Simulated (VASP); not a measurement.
Input of a VASP 6.6.1 run:

INCAR

```
PREC = Accurate
ENCUT = 500
EDIFF = 1E-8
ISMEAR = 0
SIGMA = 0.01
LREAL = F
LASPH = T
NELM = 120
ALGO = Normal
ISIF = 2
LWAVE = F
LCHARG = F
IBRION = 8
NSW = 1
LEPSILON = T
GGA_COMPAT = F
```

File KPOINTS:

```
Automatic mesh
0
Gamma
  6 6 6
```

Contents of POSCAR:

```
SnSe
1.0
    0.0000000000      2.9404981059      2.9404981059
    2.9404981059      0.0000000000      2.9404981059
    2.9404981059      2.9404981059      0.0000000000
Sn Se
1 1
Direct
    0.0000000000      0.0000000000      0.0000000000
    0.5000000000      0.5000000000      0.5000000000
```

Potentials or basis: VASP PAW LDA potentials, release 64 (Sn_d, Se).

The run is started by

```sh
$ cat potpaw_LDA.64/Sn_d/POTCAR potpaw_LDA.64/Se/POTCAR > POTCAR
$ mpirun -np 1 vasp_std > vasp.out
```

Task: Predict the electronic dielectric tensor (diagonal).

Result: 22.19.

Task: What does it give for the Born charges (mean of the diagonal)?

Result: Sn +5.63; Se -5.63 e.

Task: Predict the highest phonon frequency at Γ, LO-TO splitting left out.

Result: 57 cm⁻¹.

Electronic dielectric tensor:
```
22.19  0.00  0.00
 0.00 22.19  0.00
 0.00  0.00 22.19
```

Timing: the LDA phonon run behind this needed 2.9 min of wall time on one MPI rank of Intel Xeon 8259CL. The host was shared with other jobs.
